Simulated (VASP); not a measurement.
A run of VASP 6.6.1:

The input POSCAR:

```
TaRu
1.0
    3.0913900000      0.0000000000      0.0000000000
    0.0000000000      3.0913900000      0.0000000000
    0.0000000000      0.0000000000      3.2348050000
Ta Ru
1 1
Direct
    0.5000000000      0.5000000000      0.5000000000
    0.0000000000      0.0000000000      0.0000000000
```

File INCAR.step1:

```
PREC = Accurate
ENCUT = 520
ISMEAR = 0
SIGMA = 0.15
LREAL = False
LASPH = True
NELM = 100
NBANDS = 20
GGA = PE
ALGO = Normal
EDIFF = 1E-4
LWAVE = True
LCHARG = False
```

Contents of INCAR.step2:

```
PREC = Accurate
ENCUT = 520
EDIFF = 1E-6
ISMEAR = 0
SIGMA = 0.15
LREAL = False
LASPH = True
NELM = 100
ALGO = Normal
ISIF = 2
LWAVE = False
LCHARG = False
METAGGA = R2SCAN
LMIXTAU = True
NBANDS = 20
ISTART = 1
```

File KPOINTS:

```
regular mesh
0
Gamma
  16 16 16
```

Potentials or basis: VASP PAW PBE potentials, release 64 (Ta_pv, Ru_pv).

The run is started by

```bash
$ cat potpaw_PBE.64/Ta_pv/POTCAR potpaw_PBE.64/Ru_pv/POTCAR > POTCAR
$ cp INCAR.step1 INCAR
$ mpirun -np 1 vasp_std > vasp.out
$ cp INCAR.step2 INCAR
$ mpirun -np 1 vasp_std > vasp.out
```

Hardware: 1 thread of Intel(R) Xeon(R) Platinum 8488C (Sapphire Rapids), on a shared host.

Task: Estimate the wall time of this run.

Result: It took 5.1 min on 1 thread of Intel(R) Xeon(R) Platinum 8488C (Sapphire Rapids) (shared host), peak memory 0.35 GiB. Counts: k points 405.
